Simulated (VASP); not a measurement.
Be2Au:

```
Be Au
1.0
     3.62596    0.00000    0.00000
    -1.81298    3.14017    0.00000
     0.00000    0.00000    2.86260
Be Au
2 1
Direct
  0.33333 0.66667 0.50000
  0.66667 0.33333 0.50000
  0.00000 0.00000 0.00000
```

| Item | Value |
| --- | --- |
| Program | VASP 6.6.1 |
| Task | relaxation of cell and atoms |
| Functional | PBE |
| Potentials or basis | VASP PAW PBE potentials, release 64 (Be, Au) |
| Cutoff | 600 eV |
| k mesh | 6 × 6 × 6 |
| Occupations | gaussian, width 0.1 eV |
| Spin | no spin polarisation |

At the start: pressure 9.4 GPa; volume 10.86 Å³/atom.

Where does the relaxation end?

Over 5 steps the energy falls by 85.0 meV/atom and the volume is 11.60 Å³/atom (+6.7 %); space group P6/mmm (No. 191, to 0.1 Å) before and after.

The path:
```tsv
step	energy change (eV)	largest force (eV/Å)	pressure (GPa)	volume (Å³)
1	0.0000	0.0000	9.41	32.59
2	-0.1979	0.0000	-4.25	35.64
3	-0.1990	0.0000	-5.11	35.88
4	-0.2550	0.0000	-0.48	34.80
5	-0.2550	0.0000	-0.41	34.79
```

Final structure:
```
Be Au
1.0
     3.87652    0.00000    0.00000
    -1.93826    3.35716    0.00000
     0.00000    0.00000    2.67338
Be Au
2 1
Direct
  0.33333 0.66667 0.50000
  0.66667 0.33333 0.50000
  0.00000 0.00000 0.00000
```

Caveat: the k points lie up to 0.39 Å⁻¹ apart in the final cell, too coarse for converged energies and pressures of a metal.

Cost: the PBE cell relaxation behind this (3 atoms in its input) needed 74 s of wall time on one MPI rank of Intel Xeon 8259CL. Command: `mpirun -np 1 vasp_std > vasp.out`. The host was shared, so the time is rough.
